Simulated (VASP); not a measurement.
**MnCoSnH: single point with PBE**

The system is MnCoSnH.

```
Mn H Sn Co
1.0
     3.78123    0.00000    0.00000
     0.00000    3.78123    0.00000
     0.00000    0.00000    7.23955
Mn H Sn Co
2 2 2 2
Direct
  0.25000 0.25000 0.67090
  0.75000 0.75000 0.32910
  0.25000 0.75000 0.50000
  0.75000 0.25000 0.50000
  0.25000 0.25000 0.16430
  0.75000 0.75000 0.83570
  0.75000 0.25000 0.00000
  0.25000 0.75000 0.00000
```

```
Program                : VASP 6.6.1
Task                   : single point
Functional             : PBE
Potentials or basis    : VASP PAW PBE potentials, release 64 (Mn_pv, H, Sn_d, Co)
Cutoff                 : 520 eV
k mesh                 : 5 × 5 × 3
Occupations            : fermi-dirac, width 0.0171 eV
Spin                   : no spin polarisation
Dipole correction      : no
Further INCAR settings : ALGO = Normal; EDIFF = 1e-06; NBANDS = 47
```

- Pressure: 13.9 GPa
- Largest force: 7.868 eV/Å
- Band gap on the k mesh: zero (bands 37 and 38 overlap by 0.21 eV)

Forces in eV/Å, atoms in the order of the input:
```
Mn   0.000  0.000 -0.748
Mn   0.000  0.000  0.748
H    0.000  0.000  0.000
H    0.000  0.000  0.000
Sn   0.000  0.000  7.868
Sn   0.000  0.000 -7.868
Co   0.000  0.000  0.000
Co   0.000  0.000  0.000
```

Stress tensor (GPa, compression positive):
```
16.73  0.00  0.00
 0.00 16.73  0.00
 0.00  0.00  8.31
```

Levels at points of the mesh, in eV from the Fermi level:
```
           k point  band 33  band 34  band 35  band 36  band 37  band 38  band 39  band 40  band 41  band 42
(0.00, 0.00, 0.00)    -0.56    -0.39    -0.29    -0.14     0.08     0.08     0.13     0.58     0.58     2.15
```

Run time: 76 s on 1 thread of Intel(R) Xeon(R) Platinum 8375C CPU @ 2.90GHz (Ice Lake) (shared host), peak memory 0.22 GiB.

Caveat: the cell stands under pressure; spin-orbit coupling is left out, which moves the levels of the heavy elements; the run has no spin polarisation; forces of over 1 eV/Å act on the atoms, so gaps and moduli don't describe the material at rest. Spin polarisation is off, so any magnetic state and its effect on volume and gap are missing.
